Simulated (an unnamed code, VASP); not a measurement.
## One calculation of HfO2, two programs

File INCAR:

```
SYSTEM = HfO2
PREC = Accurate ; ENCUT = 520
EDIFF = 1E-8 ; ISMEAR = -1
SIGMA = 0.02 ; LREAL = .False.
LASPH = .True. ; NELM = 80
ALGO = Normal ; ISIF = 2
LWAVE = .False. ; LCHARG = .False.
GGA = PE ; LEFG = .True.
NBANDS = 56
```

The input KPOINTS:

```
Automatic mesh
0
Gamma
  4 4 4
  0 0 0
```

Contents of POSCAR:

```
HfO2
1.0
    5.1518950275      0.0000000000      0.0000000000
    0.0000000000      5.2200433850      0.0000000000
   -0.8643497359      0.0000000000      5.2483970684
Hf O
4 8
Direct
    0.2767007924      0.0418823965      0.2081292278
    0.7232992076      0.5418823965      0.2918707722
    0.7232992076      0.9581176035      0.7918707722
    0.2767007924      0.4581176035      0.7081292278
    0.4465502658      0.7583828167      0.4802714331
    0.5534497342      0.2583828167      0.0197285669
    0.5534497342      0.2416171833      0.5197285669
    0.4465502658      0.7416171833      0.9802714331
    0.0726418157      0.3392507188      0.3389490721
    0.9273581843      0.8392507188      0.1610509279
    0.9273581843      0.6607492812      0.6610509279
    0.0726418157      0.1607492812      0.8389490721
```

Input for the unnamed code:

```yaml
crystal:
  lattice:
    - [5.1518950275, 0.0, 0.0]
    - [0.0, 5.220043385, 0.0]
    - [-0.8643497359, 0.0, 5.2483970684]
  atoms:
    - { symbol: Hf, position: [0.2767007924, 0.0418823965, 0.2081292278] }
    - { symbol: Hf, position: [0.7232992076, 0.5418823965, 0.2918707722] }
    - { symbol: Hf, position: [0.7232992076, 0.9581176035, 0.7918707722] }
    - { symbol: Hf, position: [0.2767007924, 0.4581176035, 0.7081292278] }
    - { symbol: O, position: [0.4465502658, 0.7583828167, 0.4802714331] }
    - { symbol: O, position: [0.5534497342, 0.2583828167, 0.0197285669] }
    - { symbol: O, position: [0.5534497342, 0.2416171833, 0.5197285669] }
    - { symbol: O, position: [0.4465502658, 0.7416171833, 0.9802714331] }
    - { symbol: O, position: [0.0726418157, 0.3392507188, 0.3389490721] }
    - { symbol: O, position: [0.9273581843, 0.8392507188, 0.1610509279] }
    - { symbol: O, position: [0.9273581843, 0.6607492812, 0.6610509279] }
    - { symbol: O, position: [0.0726418157, 0.1607492812, 0.8389490721] }
kpoints:
  mp_grid: { grid: [4, 4, 4] }
scf:
  occupations: { method: fermi_dirac, width: 0.02 }
hamiltonian:
  xc: pbe
  pseudopotentials: { kind: paw }
output:
  forces: true
  stress: true
  populations: true
  efg:
    quadrupole_moments_barn: { Hf: 3.365, O: -0.02558 }
    contact_densities: true
```

Change from the starting cell: volume scaled by 1.02.

Alike in both runs: task electric field gradients; functional PBE; k mesh 4 × 4 × 4; occupations fermi-dirac, width 0.02 eV; no spin polarisation.

|  | VASP | unnamed code |
| --- | --- | --- |
| version | VASP 6.6.1 | unnamed code |
| potentials or method | VASP PAW PBE potentials, release 64 (Hf_pv, O) | plane-wave PAW, scalar-relativistic |
| plane-wave cutoff (eV) | 520 | 420 |
| valence electrons in the cell | 88 | 152 |

|  | VASP | unnamed code | unnamed code less VASP |
| --- | --- | --- | --- |
| gap on the k mesh at the Fermi level (eV) | 3.95 | 4.00 | +0.043 |
| pressure (GPa) | -3.0 | 0.1 | +3.07 |
| traceless stress, the component that is largest in VASP (GPa) | -0.64 | -0.45 | +0.187 |
| rms of the force components (eV/Å) | 0.085 | 0.053 | -0.0321 |
| size of Vzz on the site where it differs most (V/Å²) | 102.1 | 123.1 | +21.06 |

Atom by atom the forces differ by 0.033 eV/Å (rms over components). VASP's potentials hold 88 valence electrons a cell and the unnamed code's 152, so a difference there can come from the potentials and not from the codes.

Neither program's run includes spin-orbit coupling.

How long it took:

|  | unnamed code | VASP |
| --- | --- | --- |
| wall time | 26 s | not given |
| run on | 1 thread | 1 core |
| processor | Intel Xeon Platinum 8375C (Ice Lake) | Intel Xeon 6975P-C (Granite Rapids) |
| launch command | `dft run input.yaml --threads 1 --pin off --max-ram 3072MiB --backend cpu --events-out ev --progress --plain --runs-dir out` | `mpirun -np 1 vasp_std > vasp.out` |

Each run was timed once on a host shared with other jobs, which can slow it. A run may also have computed things that aren't shown. The unnamed code was a development build. These times show the scale of the cost.
